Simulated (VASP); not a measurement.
# PbO in VASP: notebook, part 2 of 3

VASP 6.6.1. Earlier steps stand in the parts before.

## Step 3: Single point, PBE (biaxial xy strain -3.3%)

INCAR

```
PREC     = Accurate       # precision mode
ENCUT    = 600            # plane-wave cutoff, eV
EDIFF    = 1E-6           # SCF threshold, eV
ISMEAR   = -1             # smearing method
SIGMA    = 0.02           # smearing width, eV
LREAL    = False          # projectors in reciprocal space
LASPH    = True           # aspherical terms in the spheres
NELM     = 120            # most SCF steps
ALGO     = Normal         # electronic algorithm
ISIF     = 2              # what is computed and relaxed
LWAVE    = False          # write WAVECAR
LCHARG   = False          # write CHGCAR
GGA      = PE             # functional
NBANDS   = 17             # bands
GGA_COMPAT= False
```

KPOINTS

```
Automatic mesh
0
Gamma
  8 8 8
```

POSCAR

```
PbO
1.0
    3.0734985725      0.0000000000      0.0000000000
    0.0000000000      3.0734985725      0.0000000000
    0.0000000000      0.0000000000      3.1793716484
Pb O
1 1
Direct
    0.0000000000      0.0000000000      0.0000000000
    0.5000000000      0.5000000000      0.5000000000
```

Potentials or basis: VASP PAW PBE potentials, release 64 (Pb_d, O).

Run with:

```
> cat potpaw_PBE.64/Pb_d/POTCAR potpaw_PBE.64/O/POTCAR > POTCAR
> mpirun -np 1 vasp_std > vasp.out
```

OUTCAR:

```text
PREC = Accurate
   ENCUT = 600
   EDIFF = 1E-6
   ISMEAR = -1
   LREAL = False
   LASPH = True
   NELM = 120
   ISIF = 2
   GGA = PE

 ion  position               nearest neighbor table
   1  0.000  0.000  0.000-   2 2.69   2 2.69   2 2.69   2 2.69   2 2.69   2 2.69   2 2.69   2 2.69

   2  0.500  0.500  0.500-   1 2.69   1 2.69   1 2.69   1 2.69   1 2.69   1 2.69   1 2.69   1 2.69

  LATTYP: Found a simple tetragonal cell.
 ALAT       =     3.0734985725
 C/A-ratio  =     1.0344470880

  Lattice vectors:

 A1 = (   3.0734985725,   0.0000000000,   0.0000000000)
 A2 = (   0.0000000000,   3.0734985725,   0.0000000000)
 A3 = (   0.0000000000,   0.0000000000,   3.1793716484)

Analysis of symmetry for initial positions (statically):
=====================================================================
 Subroutine PRICEL returns:
 Original cell was already a primitive cell.

 Routine SETGRP: Setting up the symmetry group for a
 simple tetragonal supercell.

 Subroutine GETGRP returns: Found 16 space group operations
 (whereof 16 operations were pure point group operations)
 out of a pool of 16 trial point group operations.

The static configuration has the point symmetry D_4h.

Analysis of symmetry for dynamics (positions and initial velocities):
=====================================================================
 Subroutine PRICEL returns:
 Original cell was already a primitive cell.

 Routine SETGRP: Setting up the symmetry group for a
 simple tetragonal supercell.

 Subroutine GETGRP returns: Found 16 space group operations
 (whereof 16 operations were pure point group operations)
 out of a pool of 16 trial point group operations.

The dynamic configuration has the point symmetry D_4h.

 Subroutine INISYM returns: Found 16 space group operations
 (whereof 16 operations are pure point group operations),
 and found     1 'primitive' translations

----------------------------------------------------------------------------------------

                                     Primitive cell

  volume of cell :      30.0336

  direct lattice vectors                    reciprocal lattice vectors
     3.073498573  0.000000000  0.000000000     0.325362116  0.000000000  0.000000000
     0.000000000  3.073498573  0.000000000     0.000000000  0.325362116  0.000000000
     0.000000000  0.000000000  3.179371648     0.000000000  0.000000000  0.314527558

  length of vectors
     3.073498573  3.073498573  3.179371648     0.325362116  0.325362116  0.314527558

  position of ions in fractional coordinates (direct lattice)
     0.000000000  0.000000000  0.000000000
     0.500000000  0.500000000  0.500000000

  ion indices of the primitive-cell ions
   primitive index   ion index
                 1           1
                 2           2

----------------------------------------------------------------------------------------

 KPOINTS: Automatic mesh

Automatic generation of k-mesh.
 Grid dimensions read from file:
 generate k-points for:    8    8    8

 Generating k-lattice:

  Cartesian coordinates                     Fractional coordinates (reciprocal lattice)
     0.040670265  0.000000000  0.000000000     0.125000000  0.000000000  0.000000000
     0.000000000  0.040670265  0.000000000     0.000000000  0.125000000  0.000000000
     0.000000000  0.000000000  0.039315945     0.000000000  0.000000000  0.125000000

  Length of vectors
     0.040670265  0.040670265  0.039315945

  Shift w.r.t. Gamma in fractional coordinates (k-lattice)
     0.000000000  0.000000000  0.000000000

 Subroutine IBZKPT returns following result:
 ===========================================

 Found     75 irreducible k-points:

 Following reciprocal coordinates:
            Coordinates               Weight
  0.000000  0.000000  0.000000      1.000000
  0.125000  0.000000  0.000000      4.000000
  0.250000  0.000000  0.000000      4.000000
  0.375000  0.000000  0.000000      4.000000
  0.500000  0.000000  0.000000      2.000000
  0.125000  0.125000  0.000000      4.000000
[... 16 lines left out ...]
  0.375000  0.125000  0.125000     16.000000
  0.500000  0.125000  0.125000      8.000000
 [... further k-points ...]
   k-points           NKPTS =     75   k-points in BZ     NKDIM =     75   number of bands    NBANDS=     17
   number of dos      NEDOS =    301   number of ions     NIONS =      2
   total plane-waves  NPLWV =  21952
   dimension x,y,z NGX =    28 NGY =   28 NGZ =   28
   dimension x,y,z NGXF=    56 NGYF=   56 NGZF=   56
   ions per type =               1   1
   NGX,Y,Z   is equivalent  to a cutoff of  15.15, 15.15, 14.64 a.u.
   NGXF,Y,Z  is equivalent  to a cutoff of  30.29, 30.29, 29.28 a.u.
 SYSTEM =  unknown system
   PREC   = accura    normal or accurate (medium, high low for compatibility)
   ISTART =      0    job   : 0-new  1-cont  2-samecut
   ICHARG =      2    charge: 1-file 2-atom 10-const
   ISPIN  =      1    spin polarized calculation?
   LNONCOLLINEAR =      F non collinear calculations
   LSORBIT =      F    spin-orbit coupling
   LASPH  =      T    aspherical Exc in radial PAW
   ENCUT  =  600.0 eV  44.10 Ry    6.64 a.u.   6.14  6.14  6.35*2*pi/ulx,y,z
   NELM   =    120;   NELMIN=  2; NELMDL= -5     # of ELM steps
   EDIFF  = 0.1E-05   stopping-criterion for ELM
   LREAL  =      F    real-space projection
   EDIFFG = 0.1E-04   stopping-criterion for IOM
   NSW    =      0    number of steps for IOM
   IBRION =     -1    ionic relax: 0-MD 1-quasi-New 2-CG
   NFREE  =      0    steps in history (QN), initial steepest desc. (CG)
   ISIF   =      2    stress and relaxation
   ISYM   =      2    0-nonsym 1-usesym 2-fastsym
   POTIM  = 0.5000    time-step for ionic-motion
   TEBEG  =    0.0;   TEEND  =   0.0 temperature during run
   PSTRESS=    0.0 pullay stress
   NELECT =      20.0000    total number of electrons
   NUPDOWN=      -1.0000    fix difference up-down
   EMIN   =  10.00;   EMAX   =-10.00  energy-range for DOS
   EFERMI =   0.00;   METHOD = LEGACY
   ISMEAR =    -1;   SIGMA  =   0.02  broadening in eV -4-tet -1-fermi 0-gaus
   EFERMI_NEDOS =   21; number of points for ismear=-14 and -15
   IALGO  =     38    algorithm
   IMIX   =      4    mixing-type and parameters
     AMIX     =   0.40;   BMIX     =  1.00
     AMIX_MAG =   1.60;   BMIX_MAG =  1.00
  volume/ion in A,a.u.               =      15.02       101.34
  Fermi-wavevector in a.u.,A,eV,Ry     =   1.429604  2.701560 27.807142  2.043767
  Thomas-Fermi vector in A             =   2.549540
   LORBIT       =      0    0 simple, 1 ext, 2 COOP (PROOUT), +10 PAW based schemes
   GGA     = PE    functional components
   LHFCALC =     F    Hartree Fock is set to
   AEXX    =    0.0000 exact exchange contribution
   IVDW    =     0    specifies the selected vdW correction
   LEPSILON=     F    determine dielectric tensor
   LRPA    =     F    only Hartree local field effects (RPA)
 non-spin polarized calculation
  energy-cutoff  :      600.00
  volume of cell :       30.03
 maximum number of plane-waves:      1024
 NGX is ok and might be reduce to    28

 number of electron      20.0000004 magnetization

 Free energy of the ion-electron system (eV)
  ---------------------------------------------------
  ext. energy  EPLUGINS =         0.00000000
  ---------------------------------------------------
  free energy    TOTEN  =        -9.62980799 eV

  energy without entropy =       -9.62980754  energy(sigma->0) =       -9.62980777

 E-fermi :   8.4310     XC(G=0): -11.6913

 val. band max:        8.2306326573   @ k =   0.5000   0.1250   0.0000
 cond. band min:       8.6128228431   @ k =   0.5000   0.0000   0.0000
 fundamental gap:      0.3821901858
 Fermi energy:         8.4309916972

 k-point     1 :       0.0000    0.0000    0.0000
  band No.  band energies     occupation
      1      -9.6165      2.00000
      2      -8.9011      2.00000
      3      -8.7809      2.00000
      4      -7.9937      2.00000
      5      -7.9937      2.00000
      6      -7.9883      2.00000
[... 9 lines left out ...]
     16      26.8760      0.00000
     17      26.9283      0.00000

 k-point     2 :       0.1250    0.0000    0.0000
  band No.  band energies     occupation
      1      -9.4991      2.00000
      2      -8.8465      2.00000
      3      -8.7357      2.00000
      4      -8.0347      2.00000
      5      -8.0271      2.00000
      6      -7.9903      2.00000
[... 9 lines left out ...]
     16      26.1602      0.00000
     17      26.5699      0.00000
[... 421 lines left out ...]
 k-point    24 :       0.5000    0.1250    0.1250
  band No.  band energies     occupation
      1      -9.0179      2.00000
      2      -8.6413      2.00000
      3      -8.2978      2.00000
      4      -8.1880      2.00000
      5      -8.0330      2.00000
      6      -7.7814      2.00000
[... 9 lines left out ...]
     16      23.9907      0.00000
     17      27.0418      0.00000

 [... further k-points ...]
[... 5 lines left out ...]
  --------------------------------------------------------------------------------------
  -------------------------------------------------------------------------------------
  Total        2.6727298      2.6727298      1.3342230      0.0000000      0.0000000      0.0000000
  in kB      142.5799028    142.5799028     71.1756863      0.0000000      0.0000000      0.0000000
  external PRESSURE =     118.7784973 kB  Pullay stress =       0.0000000 kB

 VOLUME and BASIS-vectors are now :
 -----------------------------------------------------------------------------
  energy-cutoff  :      600.00
  volume of cell :       30.03
      direct lattice vectors                 reciprocal lattice vectors
     3.073498573  0.000000000  0.000000000     0.325362116  0.000000000  0.000000000
     0.000000000  3.073498573  0.000000000     0.000000000  0.325362116  0.000000000
     0.000000000  0.000000000  3.179371648     0.000000000  0.000000000  0.314527558

 POSITION                                       TOTAL-FORCE (eV/Angst)
 -----------------------------------------------------------------------------------
      0.00000      0.00000      0.00000         0.000000      0.000000      0.000000
      1.53675      1.53675      1.58969         0.000000      0.000000      0.000000
 -----------------------------------------------------------------------------------
    total drift:                               -0.000000      0.000000      0.000000

  FREE ENERGIE OF THE ION-ELECTRON SYSTEM (eV)
  ---------------------------------------------------
  free  energy   TOTEN  =        -9.6298079925 eV

  energy  without entropy=       -9.6298075412  energy(sigma->0) =       -9.62980777
```

It took 56 s on 1 thread of Intel Xeon 8481C, shared host; peak memory 0.19 GiB.

Results:

- Free energy: -9.6298 eV
- Pressure: 11.9 GPa
- Band gap on the k mesh: 0.38 eV (least direct gap 0.64 eV)

Caveat: the cell differs from its parent crystal (biaxial xy strain -3.3%); the stress differs along the axes, from 7 to 14 GPa; the structure was generated, so it needn't be the stable form of PbO; spin-orbit coupling is left out, which moves the levels of the heavy elements.

(Continued in part 3 of 3.)
